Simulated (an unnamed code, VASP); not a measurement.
Two plane-wave programs on BaTiO3

```
Ba Ti O
1.0
     2.83991    1.63962    2.33169
    -2.83991    1.63962    2.33169
     0.00000   -3.27925    2.33169
Ba Ti O
1 1 3
Direct
  0.00128 0.00128 0.00128
  0.51476 0.51476 0.51476
  0.48821 0.97863 0.48821
  0.48821 0.48821 0.97863
  0.97863 0.48821 0.48821
```

Alike in both runs: task single point; functional r2SCAN; k mesh 6 × 6 × 6; occupations gaussian, width 0.02 eV; no spin polarisation.

|  | VASP | unnamed code |
| --- | --- | --- |
| version | VASP 6.6.1 | unnamed code |
| potentials or method | VASP PAW PBE potentials, release 64 (Ba_sv, Ti_sv, O) | scalar-relativistic, plane waves, PAW |
| plane-wave cutoff (eV) | 520 | 500 |
| valence electrons in the cell | 40 | 40 |

|  | VASP | unnamed code | unnamed code less VASP |
| --- | --- | --- | --- |
| gap on the k mesh at the Fermi level (eV) | 2.85 | 2.87 | +0.020 |
| least direct gap on the mesh (eV) | 3.31 | 3.29 | -0.019 |
| pressure (GPa) | 1.9 | 0.0 | -1.92 |
| traceless stress, the component that is largest in VASP (GPa) | -0.12 | -0.02 | +0.100 |
| rms of the force components (eV/Å) | 0.065 | 0.001 | -0.0642 |

VASP's potentials were made for PBE, not for r2SCAN. Atom by atom the forces differ by 0.064 eV/Å (rms over components). The functional is the same, so the differences come from potentials, cutoffs and numerics.

Neither program's run includes spin-orbit coupling.

How long it took:

- unnamed code: 23 s of wall time on 1 thread of a virtual AMD Turin (Zen 5), started by `dft run input.yaml --threads 1 --pin off --max-ram 2560MiB --backend cpu --events-out ev --progress --plain --runs-dir out`.

Each run was timed once on a host shared with other jobs, which can slow it. A run may also have computed things that aren't shown. The unnamed code was a development build.
